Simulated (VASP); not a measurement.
# YTiGeAs3 (P2/m) in VASP: single point with PBE

Aim: the single point of YTiGeAs3 with PBE.

Program: VASP 6.6.1. These are calculated values, not measurements. Logs are shortened: lines on timing, memory, paths and dates and some standing lists are left out, and cuts for length are marked.

## Step 1: The cell of the first run

It takes space group P2/m (No. 10, monoclinic). Conventional cell: a = 5.253 Å, b = 4.756 Å, c = 5.303 Å, α = 90.00°, β = 114.90°, γ = 90.00°. Within 4.0 Å of Y (site symmetry 2/m) lie 10 As at 3.01 to 3.56 Å and 4 Ge at 3.54 Å and 4 Ti at 3.70 Å. Within 3.5 Å of Ti (site symmetry 2/m) lie 6 As at 2.63 to 2.78 Å and 2 Ge at 2.65 Å. Ge (site symmetry 2/m) has 2 Ti at 2.65 Å and 6 As at 2.84 to 2.85 Å and 4 Y at 3.54 Å within 3.6 Å. Within 3.7 Å of As (site symmetry m) lie 2 Ti at 2.78 Å and 2 Ge at 2.85 Å and 5 As at 2.88 to 3.33 Å and 3 Y at 3.01 to 3.25 Å. As (site symmetry 2/m) has 2 Ti at 2.63 Å and 2 Ge at 2.84 Å and 4 As at 2.90 Å and 4 Y at 3.56 Å within 3.6 Å.

The cell was generated, and may not be a known phase.

## Step 2: Single point, PBE

INCAR

```
SYSTEM = YTiGeAs3
ALGO = Normal
EDIFF = 1E-6
ENCUT = 500
GGA = PE
GGA_COMPAT = .False.
ISIF = 2
ISMEAR = 0
LASPH = .True.
LCHARG = .False.
LREAL = .False.
LWAVE = .False.
NBANDS = 35
NELM = 120
PREC = Accurate
SIGMA = 0.2
```

KPOINTS

```
k-points
0
Gamma
  3 4 3
  0 0 0
```

POSCAR

```
YTiGeAs3
1.0
    5.2467155205      0.0000000000     -0.2491713257
    0.0000000000      4.7556516882      0.0000000000
   -2.7884327215      0.0000000000      4.9480543057
Y Ti Ge As
1 1 1 3
Direct
    0.0000000000      0.0000000000      0.0000000000
    0.0000000000      0.5000000000      0.5000000000
    0.5000000000      0.5000000000      0.0000000000
    0.3236105761      0.0000000000      0.6723096642
    0.6763894239      0.0000000000      0.3276903358
    0.5000000000      0.5000000000      0.5000000000
```

Potentials or basis: VASP PAW PBE potentials, release 64 (Y_sv, Ti_sv, Ge_d, As).

The run is started by

```console
$ cat potpaw_PBE.64/Y_sv/POTCAR potpaw_PBE.64/Ti_sv/POTCAR potpaw_PBE.64/Ge_d/POTCAR potpaw_PBE.64/As/POTCAR > POTCAR
$ mpirun -np 1 vasp_std > vasp.out
```

OUTCAR:

```text
SYSTEM = YTiGeAs3
   EDIFF = 1E-6
   ENCUT = 500
   GGA = PE
   ISIF = 2
   ISMEAR = 0
   LASPH = .True.
   LREAL = .False.
   NELM = 120
   PREC = Accurate

 ion  position               nearest neighbor table
   1  0.000  0.000  0.000-   5 3.01   4 3.01   5 3.12   4 3.12   5 3.25   4 3.25   3 3.54   3 3.54
                             3 3.54   3 3.54   6 3.56   6 3.56   6 3.56   6 3.56
   2  0.000  0.500  0.500-   6 2.63   6 2.63   3 2.65   3 2.65   4 2.78   5 2.78   5 2.78   4 2.78

   3  0.500  0.500  0.000-   2 2.65   2 2.65   6 2.84   6 2.84   5 2.85   4 2.85   5 2.85   4 2.85
                             1 3.54   1 3.54   1 3.54   1 3.54
   4  0.324  0.000  0.672-   2 2.78   2 2.78   3 2.85   3 2.85   5 2.88   6 2.90   6 2.90   1 3.01
                             1 3.12   1 3.25
   5  0.676  0.000  0.328-   2 2.78   2 2.78   3 2.85   3 2.85   4 2.88   6 2.90   6 2.90   1 3.01
                             1 3.12   1 3.25
   6  0.500  0.500  0.500-   2 2.63   2 2.63   3 2.84   3 2.84   4 2.90   4 2.90   5 2.90   5 2.90
                             1 3.56   1 3.56   1 3.56   1 3.56

  LATTYP: Found a simple monoclinic cell.
 ALAT       =     5.2526288754
 B/A-ratio  =     0.9053850559
 C/A-ratio  =     1.0096048942
 COS(beta)  =    -0.4210029518

  Lattice vectors:

 A1 = (   5.2467155205,   0.0000000000,  -0.2491713257)
 A2 = (   0.0000000000,  -4.7556516882,   0.0000000000)
 A3 = (  -2.4582827990,   0.0000000000,  -4.6988829800)

Analysis of symmetry for initial positions (statically):
=====================================================================
 Subroutine PRICEL returns:
 Original cell was already a primitive cell.

 Routine SETGRP: Setting up the symmetry group for a
 simple monoclinic supercell.

 Subroutine GETGRP returns: Found  4 space group operations
 (whereof  4 operations were pure point group operations)
 out of a pool of  4 trial point group operations.

The static configuration has the point symmetry C_2h.

Analysis of symmetry for dynamics (positions and initial velocities):
=====================================================================
 Subroutine PRICEL returns:
 Original cell was already a primitive cell.

 Routine SETGRP: Setting up the symmetry group for a
 simple monoclinic supercell.

 Subroutine GETGRP returns: Found  4 space group operations
 (whereof  4 operations were pure point group operations)
 out of a pool of  4 trial point group operations.

The dynamic configuration has the point symmetry C_2h.

 Subroutine INISYM returns: Found  4 space group operations
 (whereof  4 operations are pure point group operations),
 and found     1 'primitive' translations

----------------------------------------------------------------------------------------

                                     Primitive cell

  volume of cell :     120.1574

  direct lattice vectors                    reciprocal lattice vectors
     5.246715520  0.000000000 -0.249171326     0.195836623  0.000000000  0.110362016
     0.000000000  4.755651688  0.000000000     0.000000000  0.210276123  0.000000000
    -2.788432721  0.000000000  4.948054306     0.009861830  0.000000000  0.207657189

  length of vectors
     5.252628875  4.755651688  5.679665347     0.224792699  0.210276123  0.207891231

  position of ions in fractional coordinates (direct lattice)
     0.000000000  0.000000000  0.000000000
     0.000000000  0.500000000  0.500000000
     0.500000000  0.500000000  0.000000000
     0.323610576  0.000000000  0.672309664
     0.676389424  0.000000000  0.327690336
     0.500000000  0.500000000  0.500000000

  ion indices of the primitive-cell ions
   primitive index   ion index
                 1           1
                 2           2
                 3           3
                 4           4
                 5           5
                 6           6

----------------------------------------------------------------------------------------

 KPOINTS: k-points

Automatic generation of k-mesh.
 Grid dimensions read from file:
 generate k-points for:    3    4    3

 Generating k-lattice:

  Cartesian coordinates                     Fractional coordinates (reciprocal lattice)
     0.065278874  0.000000000  0.036787339     0.333333333  0.000000000  0.000000000
     0.000000000  0.052569031  0.000000000     0.000000000  0.250000000  0.000000000
     0.003287277  0.000000000  0.069219063     0.000000000  0.000000000  0.333333333

  Length of vectors
     0.074930900  0.052569031  0.069297077

  Shift w.r.t. Gamma in fractional coordinates (k-lattice)
     0.000000000  0.000000000  0.000000000

 Subroutine IBZKPT returns following result:
 ===========================================

 Found     15 irreducible k-points:

 Following reciprocal coordinates:
            Coordinates               Weight
  0.000000  0.000000  0.000000      1.000000
  0.333333  0.000000  0.000000      2.000000
  0.000000  0.250000  0.000000      2.000000
  0.333333  0.250000  0.000000      4.000000
  0.000000  0.500000  0.000000      1.000000
  0.333333  0.500000  0.000000      2.000000
 -0.000000  0.000000  0.333333      2.000000
  0.333333  0.000000  0.333333      2.000000
 -0.333333  0.000000  0.333333      2.000000
 -0.000000  0.250000  0.333333      4.000000
  0.333333  0.250000  0.333333      4.000000
 -0.333333  0.250000  0.333333      4.000000
 -0.000000  0.500000  0.333333      2.000000
  0.333333  0.500000  0.333333      2.000000
 -0.333333  0.500000  0.333333      2.000000
   k-points           NKPTS =     15   k-points in BZ     NKDIM =     15   number of bands    NBANDS=     35
   number of dos      NEDOS =    301   number of ions     NIONS =      6
   total plane-waves  NPLWV =  60480
   dimension x,y,z NGX =    40 NGY =   36 NGZ =   42
   dimension x,y,z NGXF=    80 NGYF=   72 NGZF=   84
   ions per type =               1   1   1   3
   NGX,Y,Z   is equivalent  to a cutoff of  12.66, 12.58, 12.29 a.u.
   NGXF,Y,Z  is equivalent  to a cutoff of  25.32, 25.17, 24.59 a.u.
 SYSTEM =  YTiGeAs3
   PREC   = accura    normal or accurate (medium, high low for compatibility)
   ISTART =      0    job   : 0-new  1-cont  2-samecut
   ICHARG =      2    charge: 1-file 2-atom 10-const
   ISPIN  =      1    spin polarized calculation?
   LNONCOLLINEAR =      F non collinear calculations
   LSORBIT =      F    spin-orbit coupling
   LASPH  =      T    aspherical Exc in radial PAW
   ENCUT  =  500.0 eV  36.75 Ry    6.06 a.u.   9.58  8.67 10.36*2*pi/ulx,y,z
   NELM   =    120;   NELMIN=  2; NELMDL= -5     # of ELM steps
   EDIFF  = 0.1E-05   stopping-criterion for ELM
   LREAL  =      F    real-space projection
[... 7 lines left out ...]
   TEBEG  =    0.0;   TEEND  =   0.0 temperature during run
   PSTRESS=    0.0 pullay stress
   NELECT =      52.0000    total number of electrons
   NUPDOWN=      -1.0000    fix difference up-down
   EMIN   =  10.00;   EMAX   =-10.00  energy-range for DOS
   EFERMI =   0.00;   METHOD = LEGACY
   ISMEAR =     0;   SIGMA  =   0.20  broadening in eV -4-tet -1-fermi 0-gaus
   EFERMI_NEDOS =   21; number of points for ismear=-14 and -15
   IALGO  =     38    algorithm
   IMIX   =      4    mixing-type and parameters
     AMIX     =   0.40;   BMIX     =  1.00
     AMIX_MAG =   1.60;   BMIX_MAG =  1.00
  volume/ion in A,a.u.               =      20.03       135.14
  Fermi-wavevector in a.u.,A,eV,Ry     =   1.238300  2.340047 20.862983  1.533386
  Thomas-Fermi vector in A             =   2.372831
   LORBIT       =      0    0 simple, 1 ext, 2 COOP (PROOUT), +10 PAW based schemes
   GGA     = PE    functional components
   LHFCALC =     F    Hartree Fock is set to
   AEXX    =    0.0000 exact exchange contribution
   IVDW    =     0    specifies the selected vdW correction
   LEPSILON=     F    determine dielectric tensor
   LRPA    =     F    only Hartree local field effects (RPA)
 non-spin polarized calculation
 Gauss-broadening in eV      SIGMA  =   0.20
  energy-cutoff  :      500.00
  volume of cell :      120.16
 maximum number of plane-waves:      3068
 NGX is ok and might be reduce to    40

 number of electron      51.9999994 magnetization

 Free energy of the ion-electron system (eV)
  ---------------------------------------------------
  ext. energy  EPLUGINS =         0.00000000
  ---------------------------------------------------
  free energy    TOTEN  =       -35.38860259 eV

  energy without entropy =      -35.34379165  energy(sigma->0) =      -35.36619712

 E-fermi :   6.5759     XC(G=0): -10.7374

 val. band max:        6.5139043620   @ k =  -0.0000   0.0000   0.3333
 cond. band min:       6.6331615782   @ k =   0.3333   0.5000   0.3333
 fundamental gap:      0.1192572162
 Fermi energy:         6.5758980885

 k-point     1 :       0.0000    0.0000    0.0000
  band No.  band energies     occupation
      1     -50.5481      2.00000
      2     -36.7606      2.00000
      3     -26.8846      2.00000
      4     -26.8473      2.00000
      5     -26.8058      2.00000
      6     -18.3384      2.00000
[... 27 lines left out ...]
     34       9.4697      0.00000
     35       9.6182      0.00000

 k-point     2 :       0.3333    0.0000    0.0000
  band No.  band energies     occupation
      1     -50.5481      2.00000
      2     -36.7604      2.00000
      3     -26.8854      2.00000
      4     -26.8472      2.00000
      5     -26.8086      2.00000
      6     -18.3383      2.00000
[... 27 lines left out ...]
     34       9.7258      0.00000
     35      10.0747      0.00000

 k-point     3 :       0.0000    0.2500    0.0000
  band No.  band energies     occupation
      1     -50.5480      2.00000
      2     -36.7604      2.00000
      3     -26.8844      2.00000
      4     -26.8492      2.00000
      5     -26.8056      2.00000
      6     -18.3377      2.00000
[... 27 lines left out ...]
     34       9.4302      0.00000
     35       9.7753      0.00000

 k-point     4 :       0.3333    0.2500    0.0000
  band No.  band energies     occupation
      1     -50.5481      2.00000
      2     -36.7602      2.00000
      3     -26.8852      2.00000
      4     -26.8491      2.00000
      5     -26.8085      2.00000
      6     -18.3375      2.00000
[... 27 lines left out ...]
     34       9.9149      0.00000
     35      10.0781      0.00000

 k-point     5 :       0.0000    0.5000    0.0000
  band No.  band energies     occupation
      1     -50.5480      2.00000
      2     -36.7603      2.00000
      3     -26.8843      2.00000
      4     -26.8510      2.00000
      5     -26.8055      2.00000
      6     -18.3381      2.00000
[... 296 lines left out ...]
 k-point    13 :      -0.0000    0.5000    0.3333
  band No.  band energies     occupation
      1     -50.5480      2.00000
      2     -36.7601      2.00000
      3     -26.8848      2.00000
      4     -26.8512      2.00000
      5     -26.8085      2.00000
      6     -18.3382      2.00000
[... 27 lines left out ...]
     34       9.7524      0.00000
     35       9.7738      0.00000

 k-point    14 :       0.3333    0.5000    0.3333
  band No.  band energies     occupation
      1     -50.5480      2.00000
      2     -36.7600      2.00000
      3     -26.8851      2.00000
      4     -26.8511      2.00000
      5     -26.8084      2.00000
      6     -18.3376      2.00000
[... 27 lines left out ...]
     34       9.3519      0.00000
     35       9.3938      0.00000

 k-point    15 :      -0.3333    0.5000    0.3333
  band No.  band energies     occupation
      1     -50.5481      2.00000
      2     -36.7601      2.00000
      3     -26.8846      2.00000
      4     -26.8510      2.00000
      5     -26.8055      2.00000
      6     -18.3377      2.00000
[... 27 lines left out ...]
     34       9.7157      0.00000
     35      10.1253      0.00000

------------------------ aborting loop because EDIFF is reached ----------------------------------------

  FORCE on cell =-STRESS in cart. coord.  units (eV):
  Direction    XX          YY          ZZ          XY          YZ          ZX
  --------------------------------------------------------------------------------------
  -------------------------------------------------------------------------------------
  Total       -0.1003158     -0.0632934     -0.0751016      0.0000000      0.0000000      0.0318811
  in kB       -1.3376101     -0.8439527     -1.0014035      0.0000000      0.0000000      0.4251019
  external PRESSURE =      -1.0609888 kB  Pullay stress =       0.0000000 kB

 VOLUME and BASIS-vectors are now :
 -----------------------------------------------------------------------------
  energy-cutoff  :      500.00
  volume of cell :      120.16
      direct lattice vectors                 reciprocal lattice vectors
     5.246715520  0.000000000 -0.249171326     0.195836623  0.000000000  0.110362016
     0.000000000  4.755651688  0.000000000     0.000000000  0.210276123  0.000000000
    -2.788432721  0.000000000  4.948054306     0.009861830  0.000000000  0.207657189

 POSITION                                       TOTAL-FORCE (eV/Angst)
 -----------------------------------------------------------------------------------
      0.00000      0.00000      0.00000         0.000000      0.000000      0.000000
     -1.39422      2.37783      2.47403         0.000000      0.000000      0.000000
      2.62336      2.37783     -0.12459         0.000000      0.000000      0.000000
     -0.17680      0.00000      3.24599         0.009029      0.000000      0.004965
      2.63508      0.00000      1.45289        -0.009029      0.000000     -0.004965
      1.22914      2.37783      2.34944         0.000000      0.000000      0.000000
 -----------------------------------------------------------------------------------
    total drift:                                0.000000      0.000000     -0.000000

  FREE ENERGIE OF THE ION-ELECTRON SYSTEM (eV)
  ---------------------------------------------------
  free  energy   TOTEN  =       -35.3886025869 eV

  energy  without entropy=      -35.3437916482  energy(sigma->0) =      -35.36619712
```

It took 91 s on 1 thread of Intel Xeon 8481C, shared host; peak memory 0.29 GiB.

What came out:

* Free energy: -35.3886 eV
* Pressure: -0.1 GPa
* Largest force: 0.010 eV/Å
* Band gap on the k mesh: zero (bands 26 and 27 overlap by 1.05 eV)

Forces in eV/Å, atoms in the order of the input:
```
Y    0.000  0.000  0.000
Ti   0.000  0.000  0.000
Ge   0.000  0.000  0.000
As   0.009  0.000  0.005
As  -0.009  0.000 -0.005
As   0.000  0.000  0.000
```

Levels at points of the mesh, in eV from the Fermi level:
| k point | band 24 | band 25 | band 26 | band 27 | band 28 | band 29 |
| --- | --- | --- | --- | --- | --- | --- |
| (0.00, 0.00, 0.00) | -1.91 | -1.20 | -0.66 | -0.51 | 0.95 | 1.30 |
| (0.00, 0.50, 0.00) | -2.03 | -0.81 | -0.48 | 0.23 | 1.47 | 1.64 |

Caveat: the k points lie up to 0.44 Å⁻¹ apart, too coarse for converged energies and pressures of a metal.

The gap in the log of VASP goes by the Fermi energy; the results here count the filled bands.